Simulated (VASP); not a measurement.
# AgI (P6_3mc) in VASP: a series of runs

Runs on AgI. Level: r2SCAN. Tasks: single point.

Everything below comes from runs of VASP 6.6.1. Logs are shortened: lines on timing, memory, paths and dates and some standing lists are left out, and cuts for length are marked.

**1. The cell of the first run**

The structure is hexagonal, space group P6_3mc (No. 186). The conventional cell has a = 4.743 Å, b = 4.743 Å, c = 7.419 Å, α = 90.00°, β = 90.00°, γ = 120.00°. Within 3.8 Å of Ag (site symmetry 3m) lie 4 I at 2.86 to 2.87 Å. I (site symmetry 3m) has 4 Ag at 2.86 to 2.87 Å within 3.8 Å.

**2. Single point, r2SCAN (in-plane strain +0.02, then relaxed in part)**

Contents of POSCAR:

```
AgI
1.0
    4.7425617033      0.0000000000      0.0000000000
   -2.3712808517      4.1071789141      0.0000000000
    0.0000000000      0.0000000000      7.4190609761
Ag I
2 2
Direct
    0.6666666667      0.3333333333      0.6212912365
    0.3333333333      0.6666666667      0.1212912365
    0.6666666667      0.3333333333      0.0087087635
    0.3333333333      0.6666666667      0.5087087635
```

Contents of INCAR.step1:

```
PREC     = Accurate       # precision mode
ENCUT    = 550            # plane-wave cutoff, eV
ISMEAR   = 0              # smearing method
SIGMA    = 0.01           # smearing width, eV
LREAL    = F              # projectors in reciprocal space
LASPH    = T              # aspherical terms in the spheres
NELM     = 120            # most SCF steps
NBANDS   = 26             # bands
GGA      = PE             # functional
ALGO     = Normal         # electronic algorithm
EDIFF    = 1E-5           # SCF threshold, eV
LWAVE    = T              # write WAVECAR
LCHARG   = F              # write CHGCAR
GGA_COMPAT= F
```

Contents of INCAR.step2:

```
PREC     = Accurate       # precision mode
ENCUT    = 550            # plane-wave cutoff, eV
EDIFF    = 1E-6           # SCF threshold, eV
ISMEAR   = 0              # smearing method
SIGMA    = 0.01           # smearing width, eV
LREAL    = F              # projectors in reciprocal space
LASPH    = T              # aspherical terms in the spheres
NELM     = 120            # most SCF steps
ALGO     = Normal         # electronic algorithm
ISIF     = 2              # what is computed and relaxed
LWAVE    = F              # write WAVECAR
LCHARG   = F              # write CHGCAR
METAGGA  = R2SCAN         # meta-GGA
LMIXTAU  = T            
NBANDS   = 26             # bands
ISTART   = 1            
GGA_COMPAT= F
```

Contents of KPOINTS:

```
Automatic mesh
0
Gamma
  6 6 4
```

Potentials or basis: VASP PAW PBE potentials, release 64 (Ag, I).

On the command line:

```bash
cat potpaw_PBE.64/Ag/POTCAR potpaw_PBE.64/I/POTCAR > POTCAR
cp INCAR.step1 INCAR
mpirun -np 1 vasp_std > vasp.out
cp INCAR.step2 INCAR
mpirun -np 1 vasp_std > vasp.out
```

OUTCAR:

```text
PREC = Accurate
   ENCUT = 550
   EDIFF = 1E-6
   ISMEAR = 0
   LREAL = F
   LASPH = T
   NELM = 120
   ISIF = 2
   METAGGA = R2SCAN
   ISTART = 1

 ion  position               nearest neighbor table
   1  0.667  0.333  0.621-   4 2.86   4 2.86   4 2.86   3 2.87
   2  0.333  0.667  0.121-   3 2.86   3 2.86   3 2.86   4 2.87
   3  0.667  0.333  0.009-   2 2.86   2 2.86   2 2.86   1 2.87
   4  0.333  0.667  0.509-   1 2.86   1 2.86   1 2.86   2 2.87

  LATTYP: Found a hexagonal cell.
 ALAT       =     4.7425617033
 C/A-ratio  =     1.5643572905

  Lattice vectors:

 A1 = (   4.7425617033,   0.0000000000,   0.0000000000)
 A2 = (  -2.3712808517,   4.1071789141,   0.0000000000)
 A3 = (   0.0000000000,   0.0000000000,   7.4190609761)

Analysis of symmetry for initial positions (statically):
=====================================================================
 Subroutine PRICEL returns:
 Original cell was already a primitive cell.

 Routine SETGRP: Setting up the symmetry group for a
 hexagonal supercell.

 Subroutine GETGRP returns: Found 12 space group operations
 (whereof  6 operations were pure point group operations)
 out of a pool of 24 trial point group operations.

The static configuration has the point symmetry C_3v.
 The point group associated with its full space group is C_6v.

Analysis of symmetry for dynamics (positions and initial velocities):
=====================================================================
 Subroutine PRICEL returns:
 Original cell was already a primitive cell.

 Routine SETGRP: Setting up the symmetry group for a
 hexagonal supercell.

 Subroutine GETGRP returns: Found 12 space group operations
 (whereof  6 operations were pure point group operations)
 out of a pool of 24 trial point group operations.

The dynamic configuration has the point symmetry C_3v.
 The point group associated with its full space group is C_6v.

 Subroutine INISYM returns: Found 12 space group operations
 (whereof  6 operations are pure point group operations),
 and found     1 'primitive' translations

----------------------------------------------------------------------------------------

                                     Primitive cell

  volume of cell :     144.5125

  direct lattice vectors                    reciprocal lattice vectors
     4.742561703  0.000000000  0.000000000     0.210856508  0.121738062  0.000000000
    -2.371280852  4.107178914  0.000000000     0.000000000  0.243476123  0.000000000
     0.000000000  0.000000000  7.419060976     0.000000000  0.000000000  0.134787947

  length of vectors
     4.742561703  4.742561703  7.419060976     0.243476123  0.243476123  0.134787947

  position of ions in fractional coordinates (direct lattice)
     0.666666667  0.333333333  0.621291236
     0.333333333  0.666666667  0.121291236
     0.666666667  0.333333333  0.008708764
     0.333333333  0.666666667  0.508708764

  ion indices of the primitive-cell ions
   primitive index   ion index
                 1           1
                 2           2
                 3           3
                 4           4

----------------------------------------------------------------------------------------

 KPOINTS: Automatic mesh

Automatic generation of k-mesh.
 Grid dimensions read from file:
 generate k-points for:    6    6    4

 Generating k-lattice:

  Cartesian coordinates                     Fractional coordinates (reciprocal lattice)
     0.035142751  0.020289677  0.000000000     0.166666667  0.000000000  0.000000000
     0.000000000  0.040579354  0.000000000     0.000000000  0.166666667  0.000000000
     0.000000000  0.000000000  0.033696987     0.000000000  0.000000000  0.250000000

  Length of vectors
     0.040579354  0.040579354  0.033696987

  Shift w.r.t. Gamma in fractional coordinates (k-lattice)
     0.000000000  0.000000000  0.000000000

 Subroutine IBZKPT returns following result:
 ===========================================

 Found     21 irreducible k-points:

 Following reciprocal coordinates:
            Coordinates               Weight
  0.000000  0.000000  0.000000      1.000000
  0.166667  0.000000  0.000000      6.000000
  0.333333  0.000000  0.000000      6.000000
  0.500000  0.000000  0.000000      3.000000
  0.166667  0.166667  0.000000      6.000000
  0.333333  0.166667  0.000000     12.000000
[... 13 lines left out ...]
  0.333333  0.166667  0.500000     12.000000
  0.333333  0.333333  0.500000      2.000000
   k-points           NKPTS =     21   k-points in BZ     NKDIM =     21   number of bands    NBANDS=     26
   number of dos      NEDOS =    301   number of ions     NIONS =      4
   total plane-waves  NPLWV =  77760
   dimension x,y,z NGX =    36 NGY =   36 NGZ =   60
   dimension x,y,z NGXF=    72 NGYF=   72 NGZF=  120
   ions per type =               2   2
   NGX,Y,Z   is equivalent  to a cutoff of  12.62, 12.62, 13.44 a.u.
   NGXF,Y,Z  is equivalent  to a cutoff of  25.24, 25.24, 26.89 a.u.
 SYSTEM =  unknown system
   PREC   = accura    normal or accurate (medium, high low for compatibility)
   ISTART =      1    job   : 0-new  1-cont  2-samecut
   ICHARG =      0    charge: 1-file 2-atom 10-const
   ISPIN  =      1    spin polarized calculation?
   LNONCOLLINEAR =      F non collinear calculations
   LSORBIT =      F    spin-orbit coupling
   LASPH  =      T    aspherical Exc in radial PAW
   ENCUT  =  550.0 eV  40.42 Ry    6.36 a.u.   9.07  9.07 14.19*2*pi/ulx,y,z
   NELM   =    120;   NELMIN=  2; NELMDL=  0     # of ELM steps
   EDIFF  = 0.1E-05   stopping-criterion for ELM
   LREAL  =      F    real-space projection
   EDIFFG = 0.1E-04   stopping-criterion for IOM
   NSW    =      0    number of steps for IOM
   IBRION =     -1    ionic relax: 0-MD 1-quasi-New 2-CG
   NFREE  =      0    steps in history (QN), initial steepest desc. (CG)
   ISIF   =      2    stress and relaxation
   ISYM   =      2    0-nonsym 1-usesym 2-fastsym
   POTIM  = 0.5000    time-step for ionic-motion
   TEBEG  =    0.0;   TEEND  =   0.0 temperature during run
   PSTRESS=    0.0 pullay stress
   NELECT =      36.0000    total number of electrons
   NUPDOWN=      -1.0000    fix difference up-down
   EMIN   =  10.00;   EMAX   =-10.00  energy-range for DOS
   EFERMI =   0.00;   METHOD = LEGACY
   ISMEAR =     0;   SIGMA  =   0.01  broadening in eV -4-tet -1-fermi 0-gaus
   EFERMI_NEDOS =   21; number of points for ismear=-14 and -15
   IALGO  =     38    algorithm
   IMIX   =      4    mixing-type and parameters
     AMIX     =   0.40;   BMIX     =  1.00
     AMIX_MAG =   1.60;   BMIX_MAG =  1.00
  volume/ion in A,a.u.               =      36.13       243.80
  Fermi-wavevector in a.u.,A,eV,Ry     =   1.030087  1.946582 14.436853  1.061079
  Thomas-Fermi vector in A             =   2.164167
   LORBIT       =      0    0 simple, 1 ext, 2 COOP (PROOUT), +10 PAW based schemes
   METAGGA = R2SCAN    functional components
   LHFCALC =     F    Hartree Fock is set to
   AEXX    =    0.0000 exact exchange contribution
   IVDW    =     0    specifies the selected vdW correction
   LEPSILON=     F    determine dielectric tensor
   LRPA    =     F    only Hartree local field effects (RPA)
 non-spin polarized calculation
 Gauss-broadening in eV      SIGMA  =   0.01
  energy-cutoff  :      550.00
  volume of cell :      144.51
 maximum number of plane-waves:      4281
   NGX = 19   NGY = 19   NGZ = 29

 number of electron      35.9999992 magnetization

 Free energy of the ion-electron system (eV)
  ---------------------------------------------------
  ext. energy  EPLUGINS =         0.00000000
  ---------------------------------------------------
  free energy    TOTEN  =       -93.03974376 eV

  energy without entropy =      -93.03974376  energy(sigma->0) =      -93.03974376

 E-fermi :   2.3456     XC(G=0):  -8.6766

 val. band max:        2.2692321187   @ k =   0.0000   0.0000   0.0000
 cond. band min:       4.1224252046   @ k =   0.0000   0.0000   0.0000
 fundamental gap:      1.8531930859
 Fermi energy:         2.3455840693

 k-point     1 :       0.0000    0.0000    0.0000
  band No.  band energies     occupation
      1     -10.6198      2.00000
      2     -10.3303      2.00000
      3      -1.7269      2.00000
      4      -1.7269      2.00000
      5      -1.6230      2.00000
      6      -1.6230      2.00000
[... 18 lines left out ...]
     25       9.3847      0.00000
     26      10.0858      0.00000

 k-point     2 :       0.1667    0.0000    0.0000
  band No.  band energies     occupation
      1     -10.5656      2.00000
      2     -10.3080      2.00000
      3      -1.7642      2.00000
      4      -1.6727      2.00000
      5      -1.6325      2.00000
      6      -1.5532      2.00000
[... 18 lines left out ...]
     25       9.6012      0.00000
     26       9.9096      0.00000

 k-point     3 :       0.3333    0.0000    0.0000
  band No.  band energies     occupation
      1     -10.4436      2.00000
      2     -10.2731      2.00000
      3      -1.8017      2.00000
      4      -1.6498      2.00000
      5      -1.5635      2.00000
      6      -1.4272      2.00000
[... 18 lines left out ...]
     25      10.1588      0.00000
     26      10.7478      0.00000

 k-point     4 :       0.5000    0.0000    0.0000
  band No.  band energies     occupation
      1     -10.3663      2.00000
      2     -10.2699      2.00000
      3      -1.7858      2.00000
      4      -1.6573      2.00000
      5      -1.5103      2.00000
      6      -1.3335      2.00000
[... 18 lines left out ...]
     25      10.3264      0.00000
     26      11.6735      0.00000

 k-point     5 :       0.1667    0.1667    0.0000
  band No.  band energies     occupation
      1     -10.4767      2.00000
      2     -10.2798      2.00000
      3      -1.7585      2.00000
      4      -1.6531      2.00000
      5      -1.5677      2.00000
      6      -1.5340      2.00000
[... 18 lines left out ...]
     25      10.2135      0.00000
     26      10.6156      0.00000

 k-point     6 :       0.3333    0.1667    0.0000
  band No.  band energies     occupation
      1     -10.3676      2.00000
      2     -10.2692      2.00000
      3      -1.7154      2.00000
      4      -1.5816      2.00000
      5      -1.5206      2.00000
      6      -1.4070      2.00000
[... 340 lines left out ...]
 k-point    18 :       0.5000    0.0000    0.5000
  band No.  band energies     occupation
      1     -10.3158      2.00000
      2     -10.3158      2.00000
      3      -1.8664      2.00000
      4      -1.8664      2.00000
      5      -1.4117      2.00000
      6      -1.4117      2.00000
[... 18 lines left out ...]
     25      10.2959      0.00000
     26      10.2959      0.00000

 k-point    19 :       0.1667    0.1667    0.5000
  band No.  band energies     occupation
      1     -10.3779      2.00000
      2     -10.3779      2.00000
      3      -1.8131      2.00000
      4      -1.8131      2.00000
      5      -1.5646      2.00000
      6      -1.5646      2.00000
[... 18 lines left out ...]
     25       9.8379      0.00000
     26       9.8379      0.00000

 k-point    20 :       0.3333    0.1667    0.5000
  band No.  band energies     occupation
      1     -10.3161      2.00000
      2     -10.3161      2.00000
      3      -1.7930      2.00000
      4      -1.7930      2.00000
      5      -1.4641      2.00000
      6      -1.4641      2.00000
[... 18 lines left out ...]
     25      10.1796      0.00000
     26      10.1796      0.00000

 k-point    21 :       0.3333    0.3333    0.5000
  band No.  band energies     occupation
      1     -10.2954      2.00000
      2     -10.2954      2.00000
      3      -1.6866      2.00000
      4      -1.6866      2.00000
      5      -1.4849      2.00000
      6      -1.4849      2.00000
[... 18 lines left out ...]
     25      10.9284      0.00000
     26      10.9296      0.00000

------------------------ aborting loop because EDIFF is reached ----------------------------------------

  FORCE on cell =-STRESS in cart. coord.  units (eV):
  Direction    XX          YY          ZZ          XY          YZ          ZX
  --------------------------------------------------------------------------------------
  -------------------------------------------------------------------------------------
  Total       -0.6848702     -0.6848702     -0.0718252      0.0000000      0.0000000     -0.0000000
  in kB       -7.5929980     -7.5929980     -0.7963095      0.0000000      0.0000000     -0.0000000
  external PRESSURE =      -5.3274352 kB  Pullay stress =       0.0000000 kB

 VOLUME and BASIS-vectors are now :
 -----------------------------------------------------------------------------
  energy-cutoff  :      550.00
  volume of cell :      144.51
      direct lattice vectors                 reciprocal lattice vectors
     4.742561703  0.000000000  0.000000000     0.210856508  0.121738062  0.000000000
    -2.371280852  4.107178914  0.000000000     0.000000000  0.243476123  0.000000000
     0.000000000  0.000000000  7.419060976     0.000000000  0.000000000  0.134787947

 POSITION                                       TOTAL-FORCE (eV/Angst)
 -----------------------------------------------------------------------------------
      2.37128      1.36906      4.60940         0.000000     -0.000000     -0.000132
     -0.00000      2.73812      0.89987        -0.000000      0.000000     -0.000132
      2.37128      1.36906      0.06461        -0.000000     -0.000000      0.000132
     -0.00000      2.73812      3.77414         0.000000     -0.000000      0.000132
 -----------------------------------------------------------------------------------
    total drift:                               -0.000000      0.000000     -0.001848

  FREE ENERGIE OF THE ION-ELECTRON SYSTEM (eV)
  ---------------------------------------------------
  free  energy   TOTEN  =       -93.0397437569 eV

  energy  without entropy=      -93.0397437569  energy(sigma->0) =      -93.03974376
```

Wall time 6.3 min (1 thread of Oxide Virtual Turin-like, shared host); peak memory 0.3 GiB.

What came out:

```yaml
Free_energy: -93.0397 eV
Pressure: -0.5 GPa
Band_gap_on_the_k_mesh: 1.85 eV
```

Caveat: the cell differs from its parent crystal (in-plane strain +0.02, then relaxed in part); the PAW data sets were made with another functional, which shifts forces and pressure a little; spin-orbit coupling is left out, which moves the levels of the heavy elements.

**3. Single point, r2SCAN (film at in-plane strain +0.02)**

POSCAR is that of step 2.

Contents of INCAR.step1:

```
SYSTEM = AgI
  PREC = Accurate
  ENCUT = 550
  ISMEAR = 0
  SIGMA = 0.01
  LREAL = .False.
  LASPH = .True.
  NELM = 120
  NBANDS = 26
  GGA = PE
  ALGO = Normal
  EDIFF = 1E-5
  LWAVE = .True.
  LCHARG = .False.
  GGA_COMPAT = .False.
```

Contents of INCAR.step2:

```
SYSTEM = AgI
  PREC = Accurate
  ENCUT = 550
  EDIFF = 1E-6
  ISMEAR = 0
  SIGMA = 0.01
  LREAL = .False.
  LASPH = .True.
  NELM = 120
  ALGO = Normal
  ISIF = 2
  LWAVE = .False.
  LCHARG = .False.
  METAGGA = R2SCAN
  LMIXTAU = .True.
  NBANDS = 26
  ISTART = 1
  GGA_COMPAT = .False.
```

Contents of KPOINTS:

```
Automatic mesh
0
Gamma
  6 6 4
  0 0 0
```

Potentials or basis: VASP PAW PBE potentials, release 64 (Ag, I).

On the command line:

```bash
cat potpaw_PBE.64/Ag/POTCAR potpaw_PBE.64/I/POTCAR > POTCAR
cp INCAR.step1 INCAR
mpirun -np 1 vasp_std > vasp.out
cp INCAR.step2 INCAR
mpirun -np 1 vasp_std > vasp.out
```

Wall time 7.5 min (1 thread of Oxide Virtual Turin-like, shared host); peak memory 0.3 GiB.

It converged, with:

* Free energy: -93.0397 eV
* Pressure: -0.5 GPa
* Band gap on the k mesh: 1.85 eV

Stress tensor (GPa, compression positive):
```
-0.76  0.00  0.00
 0.00 -0.76  0.00
 0.00  0.00 -0.08
```

Levels at points of the mesh, in eV from the valence-band top:
```
           k point  band 16  band 17  band 18  band 19  band 20  band 21
(0.00, 0.00, 0.00)    -0.07     0.00     0.00     1.85     2.87     6.18
(0.50, 0.00, 0.00)    -1.69    -0.87    -0.72     3.82     3.85     5.31
(0.00, 0.00, 0.50)    -0.33    -0.33    -0.33     3.04     3.04     6.12
(0.50, 0.00, 0.50)    -1.20    -1.00    -1.00     3.79     3.79     5.29
```

Caveat: the cell differs from its parent crystal (film at in-plane strain +0.02); the PAW data sets were made with another functional, which shifts forces and pressure a little; spin-orbit coupling is left out, which moves the levels of the heavy elements.
